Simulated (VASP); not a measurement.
# Hf4Si4O15 (a cell with a defect) in VASP: single point with PBE

Aim: the single point of Hf4Si4O15 (a cell with a defect) with PBE.

Everything below comes from runs of VASP 6.6.1. Logs are shortened: lines on timing, memory, paths and dates and some standing lists are left out, and cuts for length are marked.

## (1) The cell of the first run

The cell holds a defect, 23 atoms: a = 6.647 Å, b = 6.647 Å, c = 6.015 Å, α = 90.00°, β = 90.00°, γ = 90.00°.

## (2) Single point, PBE

Input file INCAR:

```
ALGO = Normal
EDIFF = 1E-6
ENCUT = 520
GGA = PE
GGA_COMPAT = F
ISIF = 2
ISMEAR = -1
LASPH = T
LCHARG = F
LREAL = F
LWAVE = F
NBANDS = 90
NELECT = 144.0
NELM = 120
PREC = Accurate
SIGMA = 0.01
```

Input file KPOINTS:

```
k-points
0
Gamma
  1 1 1
```

Input file POSCAR:

```
Hf4Si4O15
1.0
    6.6465279200      0.0000000000      0.0000000000
    0.0000000000      6.6465279200      0.0000000000
    0.0000000000      0.0000000000      6.0147349600
Hf Si O
4 4 15
Direct
    0.0057050840      0.0234104185      0.0008733552
    0.5367072918      0.4785710732      0.5092646676
   -0.0092892110      0.5255067070      0.2310582277
    0.5004060827     -0.0126911375      0.7551481537
   -0.0005100407      0.5221031254      0.7708258187
    0.5107447138     -0.0201306609      0.2527948463
    0.0022226643      0.0199970574      0.4985893842
    0.4757622383      0.4830841063      0.0071501072
    0.0082477649      0.8171356632      0.3421119989
    0.5143927839      0.3000498943      0.8266108204
    0.6917941300     -0.0368634576      0.0669128403
    0.3172999535     -0.0157927569      0.0815844760
    0.8625304925      0.5007522785      0.5586595290
   -0.0116686488      0.2008183846      0.3085617259
    0.4189808624      0.6462602808      0.8035980026
    0.3132400894      0.4888454602      0.2200653909
    0.8212933227      0.0241661514      0.6841584920
    0.0055359731      0.7115331579      0.9228531327
    0.5229640260      0.1813020293      0.4117055891
    0.0557411335      0.3346915904      0.9156498227
    0.5195413367      0.7982915387      0.4409276581
    0.1984178831      0.0291082806      0.6623028324
    0.6883664757      0.5087651840      0.1450245116
```

Potentials or basis: VASP PAW PBE potentials, release 64 (Hf_pv, Si, O).

The run is started by

```console
> cat potpaw_PBE.64/Hf_pv/POTCAR potpaw_PBE.64/Si/POTCAR potpaw_PBE.64/O/POTCAR > POTCAR
> mpirun -np 1 vasp_gam > vasp.out
```

OUTCAR:

```text
EDIFF = 1E-6
   ENCUT = 520
   GGA = PE
   ISIF = 2
   ISMEAR = -1
   LASPH = T
   LREAL = F
   NELECT = 144.0
   NELM = 120
   PREC = Accurate

 ion  position               nearest neighbor table
   1  0.006  0.023  0.001-  18 2.13  12 2.14  20 2.16  11 2.16  14 2.20  17 2.27  22 2.41   9 2.47
                             7 2.99   7 3.02   3 3.59   4 3.61   3 3.61   4 3.68
   2  0.537  0.479  0.509-  19 2.06  21 2.17  13 2.19  15 2.23  10 2.25  16 2.29  23 2.42   8 3.02
                             8 3.05   3 3.46   5 3.47   4 3.59   4 3.70
   3  0.991  0.526  0.231-   9 2.05  23 2.08  13 2.15  16 2.16  14 2.21  18 2.23  20 2.32   5 2.77
                             5 3.25   2 3.46   8 3.51   1 3.59   1 3.61
   4  0.500  0.987  0.755-  22 2.10  10 2.12  17 2.19  11 2.27  21 2.27  12 2.31  15 2.35  19 2.44
                             6 2.99   6 3.02   2 3.59   1 3.61   1 3.68   2 3.70
   5  0.999  0.522  0.771-  18 1.56  20 1.57  13 1.57   3 2.77   3 3.25   2 3.47
   6  0.511  0.980  0.253-  11 1.65  19 1.65  12 1.65  21 1.66   4 2.99   4 3.02
   7  0.002  0.020  0.499-  22 1.64  17 1.64   9 1.64  14 1.66   1 2.99   1 3.02
   8  0.476  0.483  0.007-  23 1.65  10 1.65  16 1.68  15 1.68   2 3.02   2 3.05   3 3.51
   9  0.008  0.817  0.342-   7 1.64   3 2.05   1 2.47
  10  0.514  0.300  0.827-   8 1.65   4 2.12   2 2.25
  11  0.692  0.963  0.067-   6 1.65   1 2.16   4 2.27
  12  0.317  0.984  0.082-   6 1.65   1 2.14   4 2.31
  13  0.863  0.501  0.559-   5 1.57   3 2.15   2 2.19
  14  0.988  0.201  0.309-   7 1.66   1 2.20   3 2.21
  15  0.419  0.646  0.804-   8 1.68   2 2.23   4 2.35
  16  0.313  0.489  0.220-   8 1.68   3 2.16   2 2.29
  17  0.821  0.024  0.684-   7 1.64   4 2.19   1 2.27
  18  0.006  0.712  0.923-   5 1.56   1 2.13   3 2.23
  19  0.523  0.181  0.412-   6 1.65   2 2.06   4 2.44
  20  0.056  0.335  0.916-   5 1.57   1 2.16   3 2.32
  21  0.520  0.798  0.441-   6 1.66   2 2.17   4 2.27
  22  0.198  0.029  0.662-   7 1.64   4 2.10   1 2.41
  23  0.688  0.509  0.145-   8 1.65   3 2.08   2 2.42

  LATTYP: Found a simple tetragonal cell.
 ALAT       =     6.6465279200
 C/A-ratio  =     0.9049439094

  Lattice vectors:

 A1 = (   6.6465279200,   0.0000000000,   0.0000000000)
 A2 = (   0.0000000000,   6.6465279200,   0.0000000000)
 A3 = (   0.0000000000,   0.0000000000,   6.0147349600)

Analysis of symmetry for initial positions (statically):
=====================================================================
 Subroutine PRICEL returns:
 Original cell was already a primitive cell.

 Routine SETGRP: Setting up the symmetry group for a
 simple tetragonal supercell.

 Subroutine GETGRP returns: Found  1 space group operations
 (whereof  1 operations were pure point group operations)
 out of a pool of 16 trial point group operations.

[... 142 lines left out ...]
   PSTRESS=    0.0 pullay stress
   NELECT =     144.0000    total number of electrons
   NUPDOWN=      -1.0000    fix difference up-down
   EMIN   =  10.00;   EMAX   =-10.00  energy-range for DOS
   EFERMI =   0.00;   METHOD = LEGACY
   ISMEAR =    -1;   SIGMA  =   0.01  broadening in eV -4-tet -1-fermi 0-gaus
   EFERMI_NEDOS =   21; number of points for ismear=-14 and -15
   IALGO  =     38    algorithm
   IMIX   =      4    mixing-type and parameters
     AMIX     =   0.40;   BMIX     =  1.00
     AMIX_MAG =   1.60;   BMIX_MAG =  1.00
  volume/ion in A,a.u.               =      11.55        77.96
  Fermi-wavevector in a.u.,A,eV,Ry     =   1.334731  2.522275 24.238857  1.781506
  Thomas-Fermi vector in A             =   2.463489
   LORBIT       =      0    0 simple, 1 ext, 2 COOP (PROOUT), +10 PAW based schemes
   GGA     = PE    functional components
   LHFCALC =     F    Hartree Fock is set to
   AEXX    =    0.0000 exact exchange contribution
   IVDW    =     0    specifies the selected vdW correction
   LEPSILON=     F    determine dielectric tensor
   LRPA    =     F    only Hartree local field effects (RPA)
 non-spin polarized calculation
  energy-cutoff  :      520.00
  volume of cell :      265.71
 maximum number of plane-waves:      3592
 NGX is ok and might be reduce to    50
   NGX = 25   NGY = 25   NGZ = 23

 number of electron     143.9999996 magnetization

 Free energy of the ion-electron system (eV)
  ---------------------------------------------------
  ext. energy  EPLUGINS =         0.00000000
  ---------------------------------------------------
  free energy    TOTEN  =      -213.14466758 eV

  energy without entropy =     -213.14466758  energy(sigma->0) =     -213.14466758

 E-fermi :   3.4037     XC(G=0): -10.6441

 val. band max:        3.0712134325   @ k =   0.0000   0.0000   0.0000
 cond. band min:       5.3051099492   @ k =   0.0000   0.0000   0.0000
 fundamental gap:      2.2338965167
 Fermi energy:         3.4037174243

 k-point     1 :       0.0000    0.0000    0.0000
  band No.  band energies     occupation
      1     -27.2498      2.00000
      2     -27.0118      2.00000
      3     -26.9441      2.00000
      4     -26.9312      2.00000
      5     -26.7621      2.00000
      6     -26.7276      2.00000
[... 76 lines left out ...]
     83       9.2536      0.00000
     84       9.3472      0.00000
 [bands above 84 left out]

------------------------ aborting loop because EDIFF is reached ----------------------------------------

  FORCE on cell =-STRESS in cart. coord.  units (eV):
  Direction    XX          YY          ZZ          XY          YZ          ZX
  --------------------------------------------------------------------------------------
  -------------------------------------------------------------------------------------
  Total      -28.4350057    -25.8456491    -16.5633069     -1.6222041      0.1483338     -1.4468140
  in kB     -171.4579946   -155.8446382    -99.8737757     -9.7816002      0.8944260     -8.7240292
  external PRESSURE =    -142.3921362 kB  Pullay stress =       0.0000000 kB

 VOLUME and BASIS-vectors are now :
 -----------------------------------------------------------------------------
  energy-cutoff  :      520.00
  volume of cell :      265.71
      direct lattice vectors                 reciprocal lattice vectors
     6.646527920  0.000000000  0.000000000     0.150454495  0.000000000  0.000000000
     0.000000000  6.646527920  0.000000000     0.000000000  0.150454495  0.000000000
     0.000000000  0.000000000  6.014734960     0.000000000  0.000000000  0.166258365

 POSITION                                       TOTAL-FORCE (eV/Angst)
 -----------------------------------------------------------------------------------
      0.03792      0.15560      0.00525         0.053610     -0.059383     -0.018497
      3.56724      3.18084      3.06309         0.151691      0.007610      0.041761
      6.58479      3.49280      1.38975        -0.032287      0.008023      0.017937
      3.32596      6.56218      4.54202        -0.013412      0.058102     -0.020854
      6.64314      3.47017      4.63631        -0.276653     -0.090813     -0.061477
      3.39468      6.51273      1.52049         0.017688      0.044635      0.003662
[... 15 lines left out ...]
      1.31879      0.19347      3.98358         0.165080     -0.057006      0.139734
      4.57525      3.38152      0.87228         0.236651      0.001426      0.066908
 -----------------------------------------------------------------------------------
    total drift:                               -0.001158      0.000095      0.000303

  FREE ENERGIE OF THE ION-ELECTRON SYSTEM (eV)
  ---------------------------------------------------
  free  energy   TOTEN  =      -213.1446675804 eV

  energy  without entropy=     -213.1446675804  energy(sigma->0) =     -213.14466758
```

stdout:

```text
POSCAR found type information on POSCAR HfSiO
 POSCAR found :  3 types and      23 ions
 scaLAPACK will be used
 -----------------------------------------------------------------------------
|                                                                             |
|                                                                             |
|     You have a (more or less) 'large supercell' and for larger cells it     |
|     might be more efficient to use real-space projection operators.         |
|     Therefore, try LREAL= Auto in the INCAR file.                           |
|     Mind: For very accurate calculation, you might also keep the            |
|     reciprocal projection scheme (i.e. LREAL=.FALSE.).                      |
|                                                                             |
 -----------------------------------------------------------------------------

 LDA part: xc-table for (Slater+PW92), standard interpolation
 POSCAR, INCAR and KPOINTS ok, starting setup
 FFT: planning ... GRIDC
 FFT: planning ... GRID_SOFT
 FFT: planning ... GRID
 WAVECAR not read
 entering main loop
 the old and the new charge density differ
 old charge density:   146.00000 new  144.00000
    0.922E+01
```

It took 53 s on 1 thread of Intel Xeon 8481C, shared host; peak memory 0.32 GiB.

What came out:

| Quantity | Value |
| --- | --- |
| Free energy | -213.1447 eV |
| Largest force | 0.553 eV/Å |

Forces on the atoms (eV/Å):
```
Hf   0.054 -0.059 -0.018
Hf   0.152  0.008  0.042
Hf  -0.032  0.008  0.018
Hf  -0.013  0.058 -0.021
Si  -0.277 -0.091 -0.061
Si   0.018  0.045  0.004
Si   0.036 -0.029 -0.019
Si   0.030  0.043  0.026
O    0.031 -0.212 -0.074
O   -0.048 -0.141 -0.122
O    0.158  0.079 -0.111
O   -0.118  0.030 -0.105
O   -0.528  0.008 -0.163
O    0.086  0.063 -0.130
O    0.236  0.173 -0.115
O   -0.094  0.050  0.079
O   -0.100 -0.026  0.117
O    0.019  0.148  0.137
O    0.001  0.192  0.133
O   -0.037 -0.197  0.087
O    0.025 -0.096  0.091
O    0.165 -0.057  0.140
O    0.237  0.001  0.067
```

Levels at points of the mesh, in eV from the Fermi level:
```
           k point  band 70  band 71  band 72  band 73  band 74  band 75
(0.00, 0.00, 0.00)    -0.78    -0.72    -0.33     1.90     4.34     4.57
```

Caveat: the k points lie up to 1.04 Å⁻¹ apart, too coarse for converged energies, forces and pressures; the cell carries a net charge on a neutralising background, which shifts energy and pressure; the cell is charged against a uniform background, so pressure and absolute levels hang on convention; spin-orbit coupling is left out, which moves the levels of the heavy elements.
